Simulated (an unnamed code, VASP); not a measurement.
# Cs4Pb4IBr11 in VASP and in the unnamed code

Contents of INCAR:

```
PREC = Accurate ; ENCUT = 520
EDIFF = 1E-6 ; ISMEAR = -1
SIGMA = 0.01 ; LREAL = Auto
LASPH = True ; NELM = 60
ALGO = Normal ; ISIF = 2
LWAVE = False ; LCHARG = False
GGA = PE ; IBRION = 2
NSW = 60 ; EDIFFG = -0.03
KPAR = 2
```

The input KPOINTS:

```
Automatic mesh
0
Gamma
  2 2 2
```

Contents of POSCAR:

```
Cs4Pb4IBr11
1.0
   -5.8700000000      5.8700000000      5.8700000000
    5.8700000000     -5.8700000000      5.8700000000
    5.8700000000      5.8700000000     -5.8700000000
Cs Pb I Br
4 4 1 11
Direct
    0.0000000000      0.0000000000      0.0000000000
    0.5000000000      0.5000000000      0.0000000000
    0.5000000000      0.0000000000      0.5000000000
    0.0000000000      0.5000000000      0.5000000000
    0.5000000000      0.5000000000      0.5000000000
    0.0000000000      0.0000000000      0.5000000000
    0.0000000000      0.5000000000      0.0000000000
    0.5000000000      0.0000000000      0.0000000000
    0.5000000000      0.2500000000      0.2500000000
    0.0000000000      0.7500000000      0.2500000000
    0.0000000000      0.2500000000      0.7500000000
    0.5000000000      0.7500000000      0.7500000000
    0.2500000000      0.5000000000      0.2500000000
    0.7500000000      0.0000000000      0.2500000000
    0.7500000000      0.5000000000      0.7500000000
    0.2500000000      0.0000000000      0.7500000000
    0.2500000000      0.2500000000      0.5000000000
    0.7500000000      0.7500000000      0.5000000000
    0.7500000000      0.2500000000      0.0000000000
    0.2500000000      0.7500000000      0.0000000000
```

Input for the unnamed code:

```yaml
crystal:
  lattice:
    - [-5.87, 5.87, 5.87]
    - [5.87, -5.87, 5.87]
    - [5.87, 5.87, -5.87]
  atoms:
    - { symbol: Cs, position: [0.0, 0.0, 0.0] }
    - { symbol: Cs, position: [0.5, 0.5, 0.0] }
    - { symbol: Cs, position: [0.5, 0.0, 0.5] }
    - { symbol: Cs, position: [0.0, 0.5, 0.5] }
    - { symbol: Pb, position: [0.5, 0.5, 0.5] }
    - { symbol: Pb, position: [0.0, 0.0, 0.5] }
    - { symbol: Pb, position: [0.0, 0.5, 0.0] }
    - { symbol: Pb, position: [0.5, 0.0, 0.0] }
    - { symbol: I, position: [0.5, 0.25, 0.25] }
    - { symbol: Br, position: [0.0, 0.75, 0.25] }
    - { symbol: Br, position: [0.0, 0.25, 0.75] }
    - { symbol: Br, position: [0.5, 0.75, 0.75] }
    - { symbol: Br, position: [0.25, 0.5, 0.25] }
    - { symbol: Br, position: [0.75, 0.0, 0.25] }
    - { symbol: Br, position: [0.75, 0.5, 0.75] }
    - { symbol: Br, position: [0.25, 0.0, 0.75] }
    - { symbol: Br, position: [0.25, 0.25, 0.5] }
    - { symbol: Br, position: [0.75, 0.75, 0.5] }
    - { symbol: Br, position: [0.75, 0.25, 0.0] }
    - { symbol: Br, position: [0.25, 0.75, 0.0] }
kpoints:
  mp_grid: { grid: [2, 2, 2] }
scf:
  occupations: { method: fermi_dirac, width: 0.01 }
hamiltonian:
  xc: pbe
  pseudopotentials: { kind: paw }
output:
  forces: true
  stress: true
  populations: true
  efg:
    quadrupole_moments_barn: { Cs: -0.00343, I: -0.68822, Br: 0.2579 }
    contact_densities: true
relax:
  f_tol: 0.03
  max_steps: 40
```

Alike in both runs: task relaxation of the atoms; functional PBE; k mesh 2 × 2 × 2; occupations fermi-dirac, width 0.01 eV; no spin polarisation.

|  | VASP | unnamed code |
| --- | --- | --- |
| version | VASP 6.6.1 | unnamed code |
| potentials or method | VASP PAW PBE potentials, release 64 (Cs_sv, Pb_d, I, Br) | plane-wave PAW, scalar-relativistic |
| plane-wave cutoff (eV) | 520 | 420 |
| valence electrons in the cell | 176 | 186 |

```tsv
	VASP	unnamed code	unnamed code less VASP
gap on the k mesh at the Fermi level, each at its own relaxed structure (eV)	1.39	1.39	-0.008
```

VASP's potentials hold 176 valence electrons a cell and the unnamed code's 186, so a difference there can come from the potentials and not from the codes. The unnamed code's warnings: stress scf threshold loose.

Neither program's run includes spin-orbit coupling.

Cost of the runs:

- unnamed code: 39 s of wall time on 1 thread of an Intel Xeon 6975P-C (Granite Rapids), started by `dft run input.yaml --threads 1 --pin off --max-ram 3072MiB --backend cpu --events-out ev --progress --plain --runs-dir out`.

Each time is that of a single run on a shared host, so it is rough. The unnamed code's time covers its whole relaxation, of 3 steps. The unnamed code was a development build.
